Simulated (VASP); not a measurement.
Runs of VASP 6.6.1 on ZrO2. Symmetry: Fm-3m, No. 225, cubic system. Conventional cell: a = 5.090 Å, b = 5.090 Å, c = 5.090 Å, α = 90.00°, β = 90.00°, γ = 90.00°. Within 2.9 Å of Zr (site symmetry m-3m) lie 8 O at 2.20 Å. O (site symmetry -43m) has 4 Zr at 2.20 Å and 6 O at 2.55 Å within 2.9 Å. 

```tsv
task	level	potentials or basis	spin	cell	k mesh	cutoff (eV)	smearing	gap on the mesh (eV)	pressure (GPa)
single point	PBEsol	VASP PAW PBE potentials, release 64 (Zr_sv, O)	off	as given	8 × 8 × 8	600	gaussian 0.01 eV	3.28	-3.6
relaxation of cell and atoms	PBE+D4	VASP PAW PBE potentials, release 64 (Zr_sv, O)	off	relaxed	9 × 9 × 9	600	fermi-dirac 0.05 eV	3.40	0.0
single point	PBE	VASP PAW PBE potentials, release 64 (Zr_sv, O)	off	as given	9 × 9 × 9	600	gaussian 0.017 eV	3.40	3.8
single point	PBE	VASP PAW PBE potentials, release 64 (Zr_sv, O)	off	as given	9 × 9 × 9	600	gaussian 0.028 eV	3.40	3.8
single point	r2SCAN	VASP PAW PBE potentials, release 64 (Zr_sv, O)	non-collinear, zero start, SOC	as given	7 × 7 × 7	660	fermi-dirac 0.05 eV	-	-0.1
single point	r2SCAN	VASP PAW PBE potentials, release 64 (Zr_sv, O)	off	as given	9 × 9 × 9	660	fermi-dirac 0.05 eV	3.93	-0.1
relaxation of cell and atoms	PBE+D3(BJ)	VASP PAW PBE potentials, release 64 (Zr_sv, O)	off	relaxed	9 × 9 × 9	600	fermi-dirac 0.05 eV	3.41	0.0
single point	PBE	VASP PAW PBE potentials, release 64 (Zr_sv, O)	off	as given	9 × 9 × 9	600	gaussian 0.025 eV	3.40	3.8
single point	PBE	VASP PAW PBE potentials, release 64 (Zr_sv, O)	off	as given	6 × 6 × 6	600	gaussian 0.01 eV	3.35	3.8
single point	LDA	VASP PAW LDA potentials, release 64 (Zr_sv, O)	off	as given	9 × 9 × 9	600	fermi-dirac 0.05 eV	3.28	(a)
single point	PBEsol	VASP PAW PBE potentials, release 64 (Zr_sv, O)	off	as given	9 × 9 × 9	600	fermi-dirac 0.05 eV	(b)	-3.6
single point	r2SCAN	VASP PAW PBE potentials, release 64 (Zr_sv, O)	off	as given	8 × 8 × 8	660	gaussian 0.01 eV	3.87	-0.1
```

**Question.** Fill in the values left out.

**Answer.** (a) -9.0; (b) 3.33.

Caveats: an odd mesh through Γ misses points on the zone boundary, where band edges can lie (at least some runs); the PAW data sets were made with another functional, which shifts forces and pressure a little (at least some runs); the cell stands under pressure (at least some runs); the cell stands under tension (at least some runs); the relaxation stopped at its first step, so nothing moved (at least some runs).

A k mesh can miss the band edges, and rows without SOC leave out spin-orbit coupling on Zr.

Wall-clock times with 3 atoms in the input: PBE+D4 cell relaxation, 29 s; PBE single point (4 runs), 30 to 38 s each; LDA single point, 48 s; PBE+D3(BJ) cell relaxation, 59 s; PBEsol single point (2 runs), 57 to 90 s each; r2SCAN single point (2 runs), 3.5 to 6.6 min each; r2SCAN single point with spin-orbit coupling, 5.9 min. They ran on one MPI rank of AMD EPYC 7R43 (Zen 3) or Intel Xeon 8259CL. Launch command of the longest: `mpirun -np 1 vasp_std > vasp.out`. The times give a sense of scale, and aren't a controlled comparison. The hosts were shared with other jobs.
